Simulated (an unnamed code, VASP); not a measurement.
**TePdSe: VASP beside the unnamed code**

The input INCAR:

```
ALGO = Normal
DIPOL = 0.5 0.5 0.296
EDIFF = 1E-7
ENCUT = 520
GGA = PS
IDIPOL = 3
ISIF = 2
ISMEAR = 1
LASPH = True
LCHARG = True
LDIPOL = True
LELF = True
LREAL = False
LVACPOTAV = True
LVHAR = True
LWAVE = False
NBANDS = 18
NELM = 100
PREC = Accurate
SIGMA = 0.0591
```

File KPOINTS:

```
k-points
0
Gamma
  6 6 1
```

File POSCAR:

```
TePdSe
1.0
    3.8429870196      0.0000000000      0.0000000000
   -1.9214935098      3.3281243854      0.0000000000
    0.0000000000      0.0000000000     30.3684122128
Pd Se Te
1 1 1
Direct
    0.0000000000      0.0000000000      0.2978295464
    0.3333333333      0.6666666667      0.3402734781
    0.6666666667      0.3333333333      0.2509786902
```

Input for the unnamed code:

```yaml
crystal:
  lattice:
    - [3.8429870196, 0.0, 0.0]
    - [-1.9214935098, 3.3281243854, 0.0]
    - [0.0, 0.0, 30.3684122128]
  atoms:
    - { symbol: Pd, position: [0.0, 0.0, 0.2978295464] }
    - { symbol: Se, position: [0.3333333333, 0.6666666667, 0.3402734781] }
    - { symbol: Te, position: [0.6666666667, 0.3333333333, 0.2509786902] }
  periodic: [true, true, false]
kpoints:
  mp_grid: { grid: [6, 6, 1] }
hamiltonian:
  xc: pbesol
scf:
  occupations: { method: cold, width: 0.2 }
  n_extra_bands: 4
output:
  forces: true
  stress: true
  eigenvalues: true
```

Alike in both runs: task single point; functional PBEsol; k mesh 6 × 6 × 1; no spin polarisation.

```csv
,VASP,unnamed code
version,VASP 6.6.1,unnamed code
potentials or method,"VASP PAW PBE potentials, release 64 (Pd, Se, Te)",plane waves
plane-wave cutoff (eV),520,420
occupations,"methfessel-paxton of order 1, width 0.0591 eV","cold, width 0.2 eV"
valence electrons in the cell,22,50
```

```csv
,VASP,unnamed code,unnamed code less VASP
gap on the k mesh at the Fermi level (eV),0.43,0.44,+0.006
rms of the force components (eV/Å),0.166,0.166,-0.0004
```

VASP's potentials were made for PBE, not for PBEsol. Atom by atom the forces differ by 0.003 eV/Å (rms over components). VASP's potentials hold 22 valence electrons a cell and the unnamed code's 50, so a difference there can come from the potentials and not from the codes.

Neither program's run includes spin-orbit coupling.

Cost of the runs:

- unnamed code: 8.3 s of wall time on 4 threads of an Arm Neoverse N1, started by `dft run input.yaml --threads 4 --pin off --max-ram 4608MiB --backend cpu --events-out ev --progress --plain --runs-dir out`.

Each time is that of a single run on a shared host, so it is rough. A time includes anything else that the run computed. The unnamed code was a development build.
